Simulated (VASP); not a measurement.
# Rh (Fm-3m) in VASP: notebook

Rh is run at these levels: PBE; tasks: single point.

Program: VASP 6.6.1. These are calculated values, not measurements. Logs are shortened: lines on timing, memory, paths and dates and some standing lists are left out, and cuts for length are marked.

## 1. The cell of the first run

It takes space group Fm-3m (No. 225, cubic). The conventional cell has a = 3.830 Å, b = 3.830 Å, c = 3.830 Å, α = 90.00°, β = 90.00°, γ = 90.00°. Within 3.6 Å of Rh (site symmetry m-3m) lie 12 Rh at 2.71 Å.

## 2. Single point, PBE

INCAR reads:

```
SYSTEM = Rh
ALGO = Normal
EDIFF = 1E-6
ENCUT = 520
GGA = PE
ISIF = 2
ISMEAR = 0
LASPH = .True.
LCHARG = .False.
LREAL = .False.
LWAVE = .False.
NBANDS = 14
NELM = 100
PREC = Accurate
SIGMA = 0.1
```

KPOINTS reads:

```
k-points
0
Gamma
  18 18 18
  0 0 0
```

POSCAR reads:

```
Rh
1.0
    0.0000000000      1.9150547755      1.9150547755
    1.9150547755      0.0000000000      1.9150547755
    1.9150547755      1.9150547755      0.0000000000
Rh
1
Direct
    0.0000000000      0.0000000000      0.0000000000
```

Potentials or basis: VASP PAW PBE potentials, release 64 (Rh_pv).

Run with:

```console
> cat potpaw_PBE.64/Rh_pv/POTCAR > POTCAR
> mpirun -np 1 vasp_std > vasp.out
```

OUTCAR:

```text
SYSTEM = Rh
   EDIFF = 1E-6
   ENCUT = 520
   GGA = PE
   ISIF = 2
   ISMEAR = 0
   LASPH = .True.
   LREAL = .False.
   NELM = 100
   PREC = Accurate

 ion  position               nearest neighbor table
   1  0.000  0.000  0.000-

  LATTYP: Found a face centered cubic cell.
 ALAT       =     3.8301095510

  Lattice vectors:

 A1 = (   0.0000000000,   1.9150547755,   1.9150547755)
 A2 = (   1.9150547755,   0.0000000000,   1.9150547755)
 A3 = (   1.9150547755,   1.9150547755,   0.0000000000)

Analysis of symmetry for initial positions (statically):
=====================================================================
 Subroutine PRICEL returns:
 Original cell was already a primitive cell.

 Routine SETGRP: Setting up the symmetry group for a
 face centered cubic supercell.

 Subroutine GETGRP returns: Found 48 space group operations
 (whereof 48 operations were pure point group operations)
 out of a pool of 48 trial point group operations.

The static configuration has the point symmetry O_h .

Analysis of symmetry for dynamics (positions and initial velocities):
=====================================================================
 Subroutine PRICEL returns:
 Original cell was already a primitive cell.

 Routine SETGRP: Setting up the symmetry group for a
 face centered cubic supercell.

 Subroutine GETGRP returns: Found 48 space group operations
 (whereof 48 operations were pure point group operations)
 out of a pool of 48 trial point group operations.

The dynamic configuration has the point symmetry O_h .

 Subroutine INISYM returns: Found 48 space group operations
 (whereof 48 operations are pure point group operations),
 and found     1 'primitive' translations

----------------------------------------------------------------------------------------

                                     Primitive cell

  volume of cell :      14.0467

  direct lattice vectors                    reciprocal lattice vectors
     0.000000000  1.915054776  1.915054776    -0.261089138  0.261089138  0.261089138
     1.915054776  0.000000000  1.915054776     0.261089138 -0.261089138  0.261089138
     1.915054776  1.915054776  0.000000000     0.261089138  0.261089138 -0.261089138

  length of vectors
     2.708296436  2.708296436  2.708296436     0.452219652  0.452219652  0.452219652

  position of ions in fractional coordinates (direct lattice)
     0.000000000  0.000000000  0.000000000

  ion indices of the primitive-cell ions
[... 75 lines left out ...]
   LREAL  =      F    real-space projection
   EDIFFG = 0.1E-04   stopping-criterion for IOM
   NSW    =      0    number of steps for IOM
   IBRION =     -1    ionic relax: 0-MD 1-quasi-New 2-CG
   NFREE  =      0    steps in history (QN), initial steepest desc. (CG)
   ISIF   =      2    stress and relaxation
   ISYM   =      2    0-nonsym 1-usesym 2-fastsym
   POTIM  = 0.5000    time-step for ionic-motion
   TEBEG  =    0.0;   TEEND  =   0.0 temperature during run
   PSTRESS=    0.0 pullay stress
   NELECT =      15.0000    total number of electrons
   NUPDOWN=      -1.0000    fix difference up-down
   EMIN   =  10.00;   EMAX   =-10.00  energy-range for DOS
   EFERMI =   0.00;   METHOD = LEGACY
   ISMEAR =     0;   SIGMA  =   0.10  broadening in eV -4-tet -1-fermi 0-gaus
   EFERMI_NEDOS =   21; number of points for ismear=-14 and -15
   IALGO  =     38    algorithm
   IMIX   =      4    mixing-type and parameters
     AMIX     =   0.40;   BMIX     =  1.00
     AMIX_MAG =   1.60;   BMIX_MAG =  1.00
  volume/ion in A,a.u.               =      14.05        94.79
  Fermi-wavevector in a.u.,A,eV,Ry     =   1.673327  3.162129 38.096612  2.800022
  Thomas-Fermi vector in A             =   2.758317
   LORBIT       =      0    0 simple, 1 ext, 2 COOP (PROOUT), +10 PAW based schemes
   GGA     = PE    functional components
   LHFCALC =     F    Hartree Fock is set to
   AEXX    =    0.0000 exact exchange contribution
   IVDW    =     0    specifies the selected vdW correction
   LEPSILON=     F    determine dielectric tensor
   LRPA    =     F    only Hartree local field effects (RPA)
 non-spin polarized calculation
 Gauss-broadening in eV      SIGMA  =   0.10
  energy-cutoff  :      520.00
  volume of cell :       14.05
 maximum number of plane-waves:       388
   NGX =  9   NGY =  9   NGZ =  9

 number of electron      15.0000003 magnetization

 Free energy of the ion-electron system (eV)
  ---------------------------------------------------
  ext. energy  EPLUGINS =         0.00000000
  ---------------------------------------------------
  free energy    TOTEN  =        -7.26168662 eV

  energy without entropy =       -7.25452098  energy(sigma->0) =       -7.25810380

 E-fermi :  11.5163     XC(G=0): -13.8945

 val. band max:       11.5161300540   @ k =   0.5000   0.3889   0.0556
 cond. band min:      11.5242409850   @ k =  -0.4444   0.3333   0.1667
 fundamental gap:      0.0081109311
 Fermi energy:        11.5163062882

 k-point     1 :       0.0000    0.0000    0.0000
  band No.  band energies     occupation
      1     -34.8343      2.00000
      2     -34.8343      2.00000
      3     -34.8343      2.00000
      4       3.7130      2.00000
      5       8.5342      2.00000
      6       8.5342      2.00000
      7       8.5342      2.00000
      8      10.5492      2.00000
      9      10.5492      2.00000
     10      27.5239      0.00000
     11      32.0975      0.00000
     12      32.8629      0.00000
     13      32.8629      0.00000
     14      32.8629      0.00000
[... 377 lines left out ...]
      1     -35.1619      2.00000
      2     -34.9014      2.00000
      3     -34.8719      2.00000
      4       5.5221      2.00000
      5       8.2009      2.00000
      6       8.9137      2.00000
      7       8.9646      2.00000
      8      10.3675      2.00000
      9      11.0244      2.00000
     10      26.8218      0.00000
     11      29.1335      0.00000
     12      32.0968      0.00000
     13      34.1676      0.00000
     14      36.0329      0.00000

 [... further k-points ...]
[... 5 lines left out ...]
  --------------------------------------------------------------------------------------
  -------------------------------------------------------------------------------------
  Total       -0.0005488     -0.0005488     -0.0005488      0.0000000      0.0000000     -0.0000000
  in kB       -0.0625999     -0.0625999     -0.0625999      0.0000000      0.0000000     -0.0000000
  external PRESSURE =      -0.0625999 kB  Pullay stress =       0.0000000 kB

 VOLUME and BASIS-vectors are now :
 -----------------------------------------------------------------------------
  energy-cutoff  :      520.00
  volume of cell :       14.05
      direct lattice vectors                 reciprocal lattice vectors
     0.000000000  1.915054776  1.915054776    -0.261089138  0.261089138  0.261089138
     1.915054776  0.000000000  1.915054776     0.261089138 -0.261089138  0.261089138
     1.915054776  1.915054776  0.000000000     0.261089138  0.261089138 -0.261089138

 POSITION                                       TOTAL-FORCE (eV/Angst)
 -----------------------------------------------------------------------------------
      0.00000      0.00000      0.00000         0.000000      0.000000      0.000000
 -----------------------------------------------------------------------------------
    total drift:                                0.000000     -0.000000     -0.000000

  FREE ENERGIE OF THE ION-ELECTRON SYSTEM (eV)
  ---------------------------------------------------
  free  energy   TOTEN  =        -7.2616866185 eV

  energy  without entropy=       -7.2545209821  energy(sigma->0) =       -7.25810380
```

stdout:

```text
POSCAR found type information on POSCAR Rh
 POSCAR found :  1 types and       1 ions
 scaLAPACK will be used
 LDA part: xc-table for (Slater+PW92), standard interpolation
 POSCAR, INCAR and KPOINTS ok, starting setup
 FFT: planning ... GRIDC
 FFT: planning ... GRID_SOFT
 FFT: planning ... GRID
 WAVECAR not read
 entering main loop
```

Wall time 11 s (1 thread of Intel Xeon 6975P-C (Granite Rapids), shared host); peak memory 0.15 GiB.

Results:

| Property | Result |
| --- | --- |
| Free energy | -7.2617 eV |
| Pressure | 0.0 GPa |
| Band gap on the k mesh | zero (an odd number of electrons rules out a gap without spin polarisation) |

## 3. Single point, PBE

This run uses another cell than the first one, of 14.10 Å³/atom.

INCAR reads:

```
PREC     = Accurate       # precision mode
ENCUT    = 520            # plane-wave cutoff, eV
EDIFF    = 1E-6           # SCF threshold, eV
ISMEAR   = -1             # smearing method
SIGMA    = 0.15           # smearing width, eV
LREAL    = False          # projectors in reciprocal space
LASPH    = True           # aspherical terms in the spheres
NELM     = 80             # most SCF steps
ALGO     = Fast           # electronic algorithm
ISIF     = 2              # what is computed and relaxed
LWAVE    = False          # write WAVECAR
LCHARG   = True           # write CHGCAR
GGA      = PE             # functional
LELF     = True           # ELF
LVHAR    = True         
NBANDS   = 14             # bands
```

KPOINTS reads:

```
regular mesh
0
Gamma
  18 18 18
```

POSCAR reads:

```
Rh
1.0
    0.0000000000      1.9175780024      1.9175780024
    1.9175780024      0.0000000000      1.9175780024
    1.9175780024      1.9175780024      0.0000000000
Rh
1
Direct
    0.0000000000      0.0000000000      0.0000000000
```

Potentials or basis: VASP PAW PBE potentials, release 64 (Rh_pv).

Run with:

```console
> cat potpaw_PBE.64/Rh_pv/POTCAR > POTCAR
> mpirun -np 1 vasp_std > vasp.out
```

OUTCAR:

```text
PREC = Accurate
   ENCUT = 520
   EDIFF = 1E-6
   ISMEAR = -1
   LREAL = False
   LASPH = True
   NELM = 80
   ISIF = 2
   GGA = PE

 ion  position               nearest neighbor table
   1  0.000  0.000  0.000-

  LATTYP: Found a face centered cubic cell.
 ALAT       =     3.8351560048

  Lattice vectors:

 A1 = (   0.0000000000,   1.9175780024,   1.9175780024)
 A2 = (   1.9175780024,   0.0000000000,   1.9175780024)
 A3 = (   1.9175780024,   1.9175780024,   0.0000000000)

Analysis of symmetry for initial positions (statically):
=====================================================================
 Subroutine PRICEL returns:
 Original cell was already a primitive cell.

 Routine SETGRP: Setting up the symmetry group for a
 face centered cubic supercell.

 Subroutine GETGRP returns: Found 48 space group operations
 (whereof 48 operations were pure point group operations)
 out of a pool of 48 trial point group operations.

The static configuration has the point symmetry O_h .

Analysis of symmetry for dynamics (positions and initial velocities):
=====================================================================
 Subroutine PRICEL returns:
 Original cell was already a primitive cell.

 Routine SETGRP: Setting up the symmetry group for a
 face centered cubic supercell.

 Subroutine GETGRP returns: Found 48 space group operations
 (whereof 48 operations were pure point group operations)
 out of a pool of 48 trial point group operations.

The dynamic configuration has the point symmetry O_h .

 Subroutine INISYM returns: Found 48 space group operations
 (whereof 48 operations are pure point group operations),
 and found     1 'primitive' translations

----------------------------------------------------------------------------------------

                                     Primitive cell

  volume of cell :      14.1023

  direct lattice vectors                    reciprocal lattice vectors
     0.000000000  1.917578002  1.917578002    -0.260745586  0.260745586  0.260745586
     1.917578002  0.000000000  1.917578002     0.260745586 -0.260745586  0.260745586
     1.917578002  1.917578002  0.000000000     0.260745586  0.260745586 -0.260745586

  length of vectors
     2.711864818  2.711864818  2.711864818     0.451624603  0.451624603  0.451624603

  position of ions in fractional coordinates (direct lattice)
     0.000000000  0.000000000  0.000000000

  ion indices of the primitive-cell ions
   primitive index   ion index
                 1           1

----------------------------------------------------------------------------------------

 KPOINTS: regular mesh

Automatic generation of k-mesh.
 Grid dimensions read from file:
 generate k-points for:   18   18   18

 Generating k-lattice:

  Cartesian coordinates                     Fractional coordinates (reciprocal lattice)
    -0.014485866  0.014485866  0.014485866     0.055555556  0.000000000  0.000000000
     0.014485866 -0.014485866  0.014485866     0.000000000  0.055555556  0.000000000
     0.014485866  0.014485866 -0.014485866     0.000000000  0.000000000  0.055555556

  Length of vectors
     0.025090256  0.025090256  0.025090256

  Shift w.r.t. Gamma in fractional coordinates (k-lattice)
     0.000000000  0.000000000  0.000000000

 Subroutine IBZKPT returns following result:
 ===========================================

 Found    195 irreducible k-points:

 Following reciprocal coordinates:
            Coordinates               Weight
  0.000000  0.000000  0.000000      1.000000
  0.055556  0.000000  0.000000      8.000000
  0.111111  0.000000  0.000000      8.000000
  0.166667  0.000000  0.000000      8.000000
  0.222222  0.000000  0.000000      8.000000
  0.277778  0.000000  0.000000      8.000000
[... 16 lines left out ...]
 -0.277778  0.055556  0.000000     24.000000
 -0.222222  0.055556  0.000000     24.000000
 [... further k-points ...]
   k-points           NKPTS =    195   k-points in BZ     NKDIM =    195   number of bands    NBANDS=     14
   number of dos      NEDOS =    301   number of ions     NIONS =      1
   total plane-waves  NPLWV =   8000
   dimension x,y,z NGX =    20 NGY =   20 NGZ =   20
   dimension x,y,z NGXF=    40 NGYF=   40 NGZF=   40
   ions per type =               1
   NGX,Y,Z   is equivalent  to a cutoff of  12.26, 12.26, 12.26 a.u.
   NGXF,Y,Z  is equivalent  to a cutoff of  24.52, 24.52, 24.52 a.u.
 SYSTEM =  unknown system
   PREC   = accura    normal or accurate (medium, high low for compatibility)
   ISTART =      0    job   : 0-new  1-cont  2-samecut
   ICHARG =      2    charge: 1-file 2-atom 10-const
   ISPIN  =      1    spin polarized calculation?
   LNONCOLLINEAR =      F non collinear calculations
   LSORBIT =      F    spin-orbit coupling
   LASPH  =      T    aspherical Exc in radial PAW
   ENCUT  =  520.0 eV  38.22 Ry    6.18 a.u.   5.04  5.04  5.04*2*pi/ulx,y,z
   NELM   =     80;   NELMIN=  2; NELMDL= -5     # of ELM steps
   EDIFF  = 0.1E-05   stopping-criterion for ELM
   LREAL  =      F    real-space projection
   EDIFFG = 0.1E-04   stopping-criterion for IOM
   NSW    =      0    number of steps for IOM
   IBRION =     -1    ionic relax: 0-MD 1-quasi-New 2-CG
   NFREE  =      0    steps in history (QN), initial steepest desc. (CG)
   ISIF   =      2    stress and relaxation
   ISYM   =      2    0-nonsym 1-usesym 2-fastsym
   POTIM  = 0.5000    time-step for ionic-motion
   TEBEG  =    0.0;   TEEND  =   0.0 temperature during run
   PSTRESS=    0.0 pullay stress
   NELECT =      15.0000    total number of electrons
   NUPDOWN=      -1.0000    fix difference up-down
   EMIN   =  10.00;   EMAX   =-10.00  energy-range for DOS
   EFERMI =   0.00;   METHOD = LEGACY
   ISMEAR =    -1;   SIGMA  =   0.15  broadening in eV -4-tet -1-fermi 0-gaus
   EFERMI_NEDOS =   21; number of points for ismear=-14 and -15
   IALGO  =     68    algorithm
   IMIX   =      4    mixing-type and parameters
     AMIX     =   0.40;   BMIX     =  1.00
     AMIX_MAG =   1.60;   BMIX_MAG =  1.00
  volume/ion in A,a.u.               =      14.10        95.17
  Fermi-wavevector in a.u.,A,eV,Ry     =   1.671125  3.157968 37.996419  2.792658
  Thomas-Fermi vector in A             =   2.756502
   LORBIT       =      0    0 simple, 1 ext, 2 COOP (PROOUT), +10 PAW based schemes
   GGA     = PE    functional components
   LHFCALC =     F    Hartree Fock is set to
   AEXX    =    0.0000 exact exchange contribution
   IVDW    =     0    specifies the selected vdW correction
   LEPSILON=     F    determine dielectric tensor
   LRPA    =     F    only Hartree local field effects (RPA)
 non-spin polarized calculation
 RMM-DIIS sequential band-by-band and
  energy-cutoff  :      520.00
  volume of cell :       14.10
 maximum number of plane-waves:       392
   NGX =  9   NGY =  9   NGZ =  9

 number of electron      15.0000002 magnetization

 Free energy of the ion-electron system (eV)
  ---------------------------------------------------
  ext. energy  EPLUGINS =         0.00000000
  ---------------------------------------------------
  free energy    TOTEN  =        -7.31054079 eV

  energy without entropy =       -7.20378071  energy(sigma->0) =       -7.25716075

 E-fermi :  11.4253     XC(G=0): -13.8677

 val. band max:       11.4127082268   @ k =  -0.3333   0.1667   0.0556
 cond. band min:      11.4260894481   @ k =   0.3333   0.1111   0.0000
 fundamental gap:      0.0133812213
 Fermi energy:        11.4252702519

 k-point     1 :       0.0000    0.0000    0.0000
  band No.  band energies     occupation
      1     -34.8841      2.00000
      2     -34.8841      2.00000
      3     -34.8841      2.00000
      4       3.6714      2.00000
      5       8.4907      2.00000
      6       8.4907      2.00000
      7       8.4907      2.00000
      8      10.4926      1.99602
      9      10.4926      1.99602
     10      27.4558      0.00000
     11      32.0628      0.00000
     12      32.7702      0.00000
     13      32.7702      0.00000
     14      32.7702      0.00000
[... 375 lines left out ...]
 k-point    24 :      -0.2222    0.0556    0.0000
  band No.  band energies     occupation
      1     -35.2075      2.00000
      2     -34.9503      2.00000
      3     -34.9212      2.00000
      4       5.4781      2.00000
      5       8.1565      2.00000
      6       8.8674      2.00000
      7       8.9185      2.00000
      8      10.3128      1.99880
      9      10.9657      1.91074
     10      26.7220      0.00000
     11      29.0493      0.00000
     12      32.0619      0.00000
     13      34.0502      0.00000
     14      35.9202      0.00000

 [... further k-points ...]

------------------------ aborting loop because EDIFF is reached ----------------------------------------

  FORCE on cell =-STRESS in cart. coord.  units (eV):
  Direction    XX          YY          ZZ          XY          YZ          ZX
  --------------------------------------------------------------------------------------
  -------------------------------------------------------------------------------------
  Total       -0.0036529     -0.0036529     -0.0036529      0.0000000     -0.0000000      0.0000000
  in kB       -0.4150160     -0.4150160     -0.4150160      0.0000000     -0.0000000      0.0000000
  external PRESSURE =      -0.4150160 kB  Pullay stress =       0.0000000 kB

 VOLUME and BASIS-vectors are now :
 -----------------------------------------------------------------------------
  energy-cutoff  :      520.00
  volume of cell :       14.10
      direct lattice vectors                 reciprocal lattice vectors
     0.000000000  1.917578002  1.917578002    -0.260745586  0.260745586  0.260745586
     1.917578002  0.000000000  1.917578002     0.260745586 -0.260745586  0.260745586
     1.917578002  1.917578002  0.000000000     0.260745586  0.260745586 -0.260745586

 POSITION                                       TOTAL-FORCE (eV/Angst)
 -----------------------------------------------------------------------------------
      0.00000      0.00000      0.00000         0.000000      0.000000      0.000000
 -----------------------------------------------------------------------------------
    total drift:                                0.000000     -0.000000     -0.000000

  FREE ENERGIE OF THE ION-ELECTRON SYSTEM (eV)
  ---------------------------------------------------
  free  energy   TOTEN  =        -7.3105407912 eV

  energy  without entropy=       -7.2037807084  energy(sigma->0) =       -7.25716075
```

Wall time 13 s (1 thread of Intel Xeon 6975P-C (Granite Rapids), shared host); peak memory 0.15 GiB.

Results:

* Free energy: -7.3105 eV
* Pressure: 0.0 GPa
* Band gap on the k mesh: zero (an odd number of electrons rules out a gap without spin polarisation)
